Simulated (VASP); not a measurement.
Crystal: Sc3AlN4.

```
Al Sc N
1.0
     4.49312    0.00000   -0.00185
     0.00000    3.56030    0.00000
    -0.00196    0.00000    6.29130
Al Sc N
1 3 4
Direct
  0.03377 0.00000 0.66352
  0.05851 0.50000 0.16602
  0.55500 0.50000 0.82730
  0.55701 0.00000 0.34324
  0.59371 0.00000 0.66721
  0.56556 0.50000 0.16483
  0.06909 0.50000 0.81422
  0.06735 0.00000 0.35366
```

Base run:

* Program: VASP 6.6.1
* Functional: r2SCAN
* Potentials or basis: VASP PAW PBE potentials, release 64 (Al, Sc_sv, N)
* Cutoff: 660 eV
* k mesh: 6 × 6 × 4
* Occupations: fermi-dirac, width 0.02 eV
* Spin: no spin polarisation

Its results: band gap on the k mesh 1.37 eV (least direct gap 2.05 eV); pressure 1.2 GPa; largest force 0.094 eV/Å.

**Question.** The run is repeated on the same cell with these changes: functional from r2SCAN to PBE; cutoff from 660 eV to 600 eV; k mesh from 6 × 6 × 4 to 6 × 8 × 4. What comes out?

**Answer.** Band gap on the k mesh 1.02 eV (least direct gap 1.68 eV); pressure 2.8 GPa; largest force 0.105 eV/Å.

Several settings changed at once.

Caveats: the PAW data sets were made with another functional, which shifts forces and pressure a little (at least some runs).

A k mesh can miss the band edges.

Wall-clock times with 8 atoms in the input: PBE single point, 7.4 min; r2SCAN single point, 26 min. They ran on one MPI rank of virtual AMD Turin. Launch command: `mpirun -np 1 vasp_std > vasp.out`. Each time covers all that its run computed. The hosts were shared with other jobs.
